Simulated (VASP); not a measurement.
# SiGeH2 in VASP: single point with r2SCAN0

Aim: the single point of SiGeH2 with r2SCAN0.

Everything below comes from runs of VASP 6.6.1. Logs are shortened: lines on timing, memory, paths and dates and some standing lists are left out, and cuts for length are marked.

### 1 The cell of the first run

The cell holds a slab with vacuum, 4 atoms: a = 3.934 Å, b = 3.934 Å, c = 31.105 Å, α = 90.00°, β = 90.00°, γ = 120.00°.

### 2 Single point, r2SCAN0

File POSCAR:

```
SiGeH2
1.0
    3.9342551494      0.0000000000      0.0000000000
   -1.9671275747      3.4071649043      0.0000000000
    0.0000000000      0.0000000000     31.1052000000
Si Ge H
1 1 2
Direct
    0.3333333333      0.6666666667      0.3326469565
    0.6666666667      0.3333333333      0.3094191998
    0.3333333333      0.6666666667      0.3805662280
    0.6666666667      0.3333333333      0.2601145519
```

File INCAR.step1:

```
SYSTEM = SiGeH2
ALGO = Normal
DIPOL = 0.5 0.5 0.321
EDIFF = 1E-5
ENCUT = 450
GGA = PE
GGA_COMPAT = .False.
IDIPOL = 3
ISIF = 2
ISMEAR = 0
LASPH = .True.
LCHARG = .False.
LDIPOL = .True.
LREAL = .False.
LWAVE = .True.
NBANDS = 18
NELM = 120
NELMDL = -8
PREC = Accurate
SIGMA = 0.01
```

File INCAR.step2:

```
SYSTEM = SiGeH2
AEXX = 0.25
ALGO = Normal
DIPOL = 0.5 0.5 0.321
EDIFF = 1E-6
ENCUT = 450
GGA_COMPAT = .False.
IDIPOL = 3
ISIF = 2
ISMEAR = 0
ISTART = 1
LASPH = .True.
LCHARG = .False.
LDIPOL = .True.
LHFCALC = .True.
LMIXTAU = .True.
LREAL = .False.
LWAVE = .False.
METAGGA = R2SCAN
NBANDS = 18
NELM = 120
PREC = Accurate
PRECFOCK = Normal
SIGMA = 0.01
```

File KPOINTS:

```
k-points
0
Gamma
  6 6 1
  0 0 0
```

Potentials or basis: VASP PAW PBE potentials, release 64 (Si, Ge_d, H).

Run with:

```console
$ cat potpaw_PBE.64/Si/POTCAR potpaw_PBE.64/Ge_d/POTCAR potpaw_PBE.64/H/POTCAR > POTCAR
$ cp INCAR.step1 INCAR
$ mpirun -np 1 vasp_std > vasp.out
$ cp INCAR.step2 INCAR
$ mpirun -np 1 vasp_std > vasp.out
```

OUTCAR:

```text
SYSTEM = SiGeH2
   AEXX = 0.25
   EDIFF = 1E-6
   ENCUT = 450
   ISIF = 2
   ISMEAR = 0
   ISTART = 1
   LASPH = .True.
   LHFCALC = .True.
   LREAL = .False.
   METAGGA = R2SCAN
   NELM = 120
   PREC = Accurate
   PRECFOCK = Normal

 ion  position               nearest neighbor table
   1  0.333  0.667  0.333-   3 1.49   2 2.38   2 2.38   2 2.38
   2  0.667  0.333  0.309-   4 1.53   1 2.38   1 2.38   1 2.38
   3  0.333  0.667  0.381-   1 1.49
   4  0.667  0.333  0.260-   2 1.53

  LATTYP: Found a hexagonal cell.
 ALAT       =     3.9342551494
 C/A-ratio  =     7.9062487863

  Lattice vectors:

 A1 = (   3.9342551494,   0.0000000000,   0.0000000000)
 A2 = (  -1.9671275747,   3.4071649043,   0.0000000000)
 A3 = (   0.0000000000,   0.0000000000,  31.1052000000)

Analysis of symmetry for initial positions (statically):
=====================================================================
 Subroutine PRICEL returns:
 Original cell was already a primitive cell.

 Routine SETGRP: Setting up the symmetry group for a
 hexagonal supercell.

 Subroutine GETGRP returns: Found  6 space group operations
 (whereof  6 operations were pure point group operations)
 out of a pool of 24 trial point group operations.

The static configuration has the point symmetry C_3v.

Analysis of symmetry for dynamics (positions and initial velocities):
=====================================================================
 Subroutine PRICEL returns:
 Original cell was already a primitive cell.

 Routine SETGRP: Setting up the symmetry group for a
 hexagonal supercell.

 Subroutine GETGRP returns: Found  6 space group operations
 (whereof  6 operations were pure point group operations)
 out of a pool of 24 trial point group operations.

The dynamic configuration has the point symmetry C_3v.

 Subroutine INISYM returns: Found  6 space group operations
 (whereof  6 operations are pure point group operations),
 and found     1 'primitive' translations

----------------------------------------------------------------------------------------

                                     Primitive cell

  volume of cell :     416.9545

  direct lattice vectors                    reciprocal lattice vectors
     3.934255149  0.000000000  0.000000000     0.254177719  0.146749575  0.000000000
    -1.967127575  3.407164904  0.000000000     0.000000000  0.293499149  0.000000000
     0.000000000  0.000000000 31.105200000     0.000000000  0.000000000  0.032148965

  length of vectors
     3.934255149  3.934255149 31.105200000     0.293499149  0.293499149  0.032148965

  position of ions in fractional coordinates (direct lattice)
     0.333333333  0.666666667  0.332646956
     0.666666667  0.333333333  0.309419200
     0.333333333  0.666666667  0.380566228
     0.666666667  0.333333333  0.260114552

  ion indices of the primitive-cell ions
   primitive index   ion index
                 1           1
                 2           2
                 3           3
                 4           4

----------------------------------------------------------------------------------------

 KPOINTS: k-points

Automatic generation of k-mesh.
 Grid dimensions read from file:
 generate k-points for:    6    6    1

 Generating k-lattice:

  Cartesian coordinates                     Fractional coordinates (reciprocal lattice)
     0.042362953  0.024458262  0.000000000     0.166666667  0.000000000  0.000000000
     0.000000000  0.048916525  0.000000000     0.000000000  0.166666667  0.000000000
     0.000000000  0.000000000  0.032148965     0.000000000  0.000000000  1.000000000

  Length of vectors
     0.048916525  0.048916525  0.032148965

  Shift w.r.t. Gamma in fractional coordinates (k-lattice)
     0.000000000  0.000000000  0.000000000

 Subroutine IBZKPT returns following result:
 ===========================================

 Found      7 irreducible k-points:

 Following reciprocal coordinates:
            Coordinates               Weight
  0.000000  0.000000  0.000000      1.000000
  0.166667  0.000000  0.000000      6.000000
  0.333333  0.000000  0.000000      6.000000
  0.500000 -0.000000  0.000000      3.000000
  0.166667  0.166667  0.000000      6.000000
  0.333333  0.166667  0.000000     12.000000
  0.333333  0.333333  0.000000      2.000000
   k-points           NKPTS =      7   k-points in BZ     NKDIM =     36   number of bands    NBANDS=     18
   number of dos      NEDOS =    301   number of ions     NIONS =      4
   total plane-waves  NPLWV = 169344
   dimension x,y,z NGX =    28 NGY =   28 NGZ =  216
   dimension x,y,z NGXF=    56 NGYF=   56 NGZF=  432
   ions per type =               1   1   2
   NGX,Y,Z   is equivalent  to a cutoff of  11.83, 11.83, 11.54 a.u.
   NGXF,Y,Z  is equivalent  to a cutoff of  23.66, 23.66, 23.09 a.u.
 SYSTEM =  SiGeH2
   PREC   = accura    normal or accurate (medium, high low for compatibility)
   ISTART =      1    job   : 0-new  1-cont  2-samecut
   ICHARG =      0    charge: 1-file 2-atom 10-const
   ISPIN  =      1    spin polarized calculation?
   LNONCOLLINEAR =      F non collinear calculations
   LSORBIT =      F    spin-orbit coupling
   LASPH  =      T    aspherical Exc in radial PAW
   ENCUT  =  450.0 eV  33.07 Ry    5.75 a.u.   6.80  6.80 53.80*2*pi/ulx,y,z
   NELM   =    120;   NELMIN=  2; NELMDL=  0     # of ELM steps
   EDIFF  = 0.1E-05   stopping-criterion for ELM
   LREAL  =      F    real-space projection
   EDIFFG = 0.1E-04   stopping-criterion for IOM
   NSW    =      0    number of steps for IOM
   IBRION =     -1    ionic relax: 0-MD 1-quasi-New 2-CG
   NFREE  =      0    steps in history (QN), initial steepest desc. (CG)
   ISIF   =      2    stress and relaxation
   ISYM   =      3    0-nonsym 1-usesym 2-fastsym
   POTIM  = 0.5000    time-step for ionic-motion
   TEBEG  =    0.0;   TEEND  =   0.0 temperature during run
   PSTRESS=    0.0 pullay stress
   NELECT =      20.0000    total number of electrons
   NUPDOWN=      -1.0000    fix difference up-down
   EMIN   =  10.00;   EMAX   =-10.00  energy-range for DOS
   EFERMI =   0.00;   METHOD = LEGACY
   ISMEAR =     0;   SIGMA  =   0.01  broadening in eV -4-tet -1-fermi 0-gaus
   EFERMI_NEDOS =   21; number of points for ismear=-14 and -15
   IALGO  =     38    algorithm
   IMIX   =      1    mixing-type and parameters
     AMIX     =   0.40;   BMIX     =  1.00
     AMIX_MAG =   1.60;   BMIX_MAG =  1.00
  volume/ion in A,a.u.               =     104.24       703.44
  Fermi-wavevector in a.u.,A,eV,Ry     =   0.594824  1.124055  4.813956  0.353816
  Thomas-Fermi vector in A             =   1.644554
   LORBIT       =      0    0 simple, 1 ext, 2 COOP (PROOUT), +10 PAW based schemes
   METAGGA = R2SCAN    functional components
   LHFCALC =     T    Hartree Fock is set to
   PRECFOCK=normal    Normal, Fast or Accurate (Low or Medium for compatibility)
   ENCUT4O =  -1.0   cutoff for four orbital integrals eV
   NKREDX  =     1    reduce k-point grid by
   NKREDY  =     1    reduce k-point grid by
   NKREDZ  =     1    reduce k-point grid by
   AEXX    =    0.2500 exact exchange contribution
   HFSCREEN=    0.0000 screening length (either q_TF or 0.3 A-1)
   HFSCREENC=   0.0000 screening length for correlation (either q_TF or 0.3 A-1)
   ENCUTFOCK=  -1.0 apply spherical cutoff to Coloumb kernel
   IVDW    =     0    specifies the selected vdW correction
   LEPSILON=     F    determine dielectric tensor
   LRPA    =     F    only Hartree local field effects (RPA)
 non-spin polarized calculation
 Gauss-broadening in eV      SIGMA  =   0.01
  energy-cutoff  :      450.00
  volume of cell :      416.95
 maximum number of plane-waves:      9093
 NGX is ok and might be reduce to    28
  NGX = 24; NGY = 24; NGZ =168

 number of electron      20.0000001 magnetization

 dipolmoment           0.000000      0.000000     -0.000874 electrons x Angstroem

 Free energy of the ion-electron system (eV)
  ---------------------------------------------------
  ext. energy  EPLUGINS =         0.00000000
  ---------------------------------------------------
  free energy    TOTEN  =       -30.22429999 eV

  energy without entropy =      -30.22429999  energy(sigma->0) =      -30.22429999

 E-fermi :  -4.7440     XC(G=0):  -1.2090

 val. band max:       -4.8000893063   @ k =   0.0000   0.0000   0.0000
 cond. band min:      -1.2636758784   @ k =   0.0000   0.0000   0.0000
 fundamental gap:      3.5364134278
 Fermi energy:        -4.7439568941

 k-point     1 :       0.0000    0.0000    0.0000
  band No.  band energies     occupation
      1     -32.0265      2.00000
      2     -32.0047      2.00000
      3     -32.0047      2.00000
      4     -31.9580      2.00000
      5     -31.9580      2.00000
      6     -17.2423      2.00000
[... 10 lines left out ...]
     17       1.4156      0.00000
     18       1.9862      0.00000

 k-point     2 :       0.1667    0.0000    0.0000
  band No.  band energies     occupation
      1     -32.0252      2.00000
      2     -32.0050      2.00000
      3     -32.0026      2.00000
      4     -31.9587      2.00000
      5     -31.9580      2.00000
      6     -16.9039      2.00000
[... 10 lines left out ...]
     17       2.1012      0.00000
     18       2.3277      0.00000

 k-point     3 :       0.3333    0.0000    0.0000
  band No.  band energies     occupation
      1     -32.0230      2.00000
      2     -32.0054      2.00000
      3     -31.9986      2.00000
      4     -31.9601      2.00000
      5     -31.9579      2.00000
      6     -15.9514      2.00000
[... 10 lines left out ...]
     17       3.0582      0.00000
     18       3.6101      0.00000

 k-point     4 :       0.5000   -0.0000    0.0000
  band No.  band energies     occupation
      1     -32.0221      2.00000
      2     -32.0055      2.00000
      3     -31.9965      2.00000
      4     -31.9609      2.00000
      5     -31.9578      2.00000
      6     -15.0376      2.00000
[... 10 lines left out ...]
     17       4.3591      0.00000
     18       4.3636      0.00000

 k-point     5 :       0.1667    0.1667    0.0000
  band No.  band energies     occupation
      1     -32.0233      2.00000
      2     -32.0052      2.00000
      3     -31.9999      2.00000
      4     -31.9596      2.00000
      5     -31.9581      2.00000
      6     -16.2514      2.00000
[... 10 lines left out ...]
     17       2.7377      0.00000
     18       2.7728      0.00000

 k-point     6 :       0.3333    0.1667    0.0000
  band No.  band energies     occupation
      1     -32.0215      2.00000
      2     -32.0049      2.00000
      3     -31.9976      2.00000
      4     -31.9604      2.00000
      5     -31.9583      2.00000
      6     -15.1334      2.00000
[... 10 lines left out ...]
     17       4.0012      0.00000
     18       4.0852      0.00000

 k-point     7 :       0.3333    0.3333    0.0000
  band No.  band energies     occupation
      1     -32.0204      2.00000
      2     -32.0040      2.00000
      3     -31.9982      2.00000
      4     -31.9597      2.00000
      5     -31.9594      2.00000
      6     -14.3309      2.00000
[... 10 lines left out ...]
     17       5.1978      0.00000
     18       5.2023      0.00000

------------------------ aborting loop because EDIFF is reached ----------------------------------------

 vacuum level on the upper side and lower side of the slab       (xc-potential included)        -0.007         0.005

  FORCE on cell =-STRESS in cart. coord.  units (eV):
  Direction    XX          YY          ZZ          XY          YZ          ZX
  --------------------------------------------------------------------------------------
  -------------------------------------------------------------------------------------
  Total       -0.3348933     -0.3348933     -0.3631162     -0.0000000      0.0000000     -0.0000000
  in kB       -1.2868513     -1.2868513     -1.3952999     -0.0000000      0.0000000     -0.0000000
  external PRESSURE =      -1.3230008 kB  Pullay stress =       0.0000000 kB

 VOLUME and BASIS-vectors are now :
 -----------------------------------------------------------------------------
  energy-cutoff  :      450.00
  volume of cell :      416.95
      direct lattice vectors                 reciprocal lattice vectors
     3.934255149  0.000000000  0.000000000     0.254177719  0.146749575  0.000000000
    -1.967127575  3.407164904  0.000000000     0.000000000  0.293499149  0.000000000
     0.000000000  0.000000000 31.105200000     0.000000000  0.000000000  0.032148965

 POSITION                                       TOTAL-FORCE (eV/Angst)
 -----------------------------------------------------------------------------------
     -0.00000      2.27144     10.34705        -0.000000      0.000000      0.086179
      1.96713      1.13572      9.62455         0.000000     -0.000000     -0.027407
     -0.00000      2.27144     11.83759        -0.000000     -0.000000     -0.132166
      1.96713      1.13572      8.09092        -0.000000     -0.000000      0.073394
 -----------------------------------------------------------------------------------
    total drift:                                0.000000     -0.000013      0.001265

  FREE ENERGIE OF THE ION-ELECTRON SYSTEM (eV)
  ---------------------------------------------------
  free  energy   TOTEN  =       -30.2242999893 eV

  energy  without entropy=      -30.2242999893  energy(sigma->0) =      -30.22429999

 vacuum level on the upper side and lower side of the slab         1.066         1.078
```

Wall time 51 min (1 thread of AMD EPYC, shared host); peak memory 0.52 GiB.

What came out:

| Item | Value |
| --- | --- |
| Free energy | -30.2243 eV |
| Largest force | 0.132 eV/Å |
| Band gap on the k mesh | 3.54 eV |

Forces on the atoms (eV/Å):
```
Si   0.000  0.000  0.086
Ge   0.000  0.000 -0.027
H    0.000  0.000 -0.132
H    0.000  0.000  0.073
```

Levels at points of the mesh, in eV from the valence-band top:
```tsv
k point	band 7	band 8	band 9	band 10	band 11	band 12	band 13	band 14
(0.00, 0.00, 0.00)	-6.99	-3.03	0.00	0.00	3.54	5.65	5.78	5.78
(0.50, 0.00, 0.00)	-8.31	-4.31	-3.33	-1.74	3.69	5.44	6.55	8.55
```

Caveat: the PAW data sets were made with another functional, which shifts forces and pressure a little.
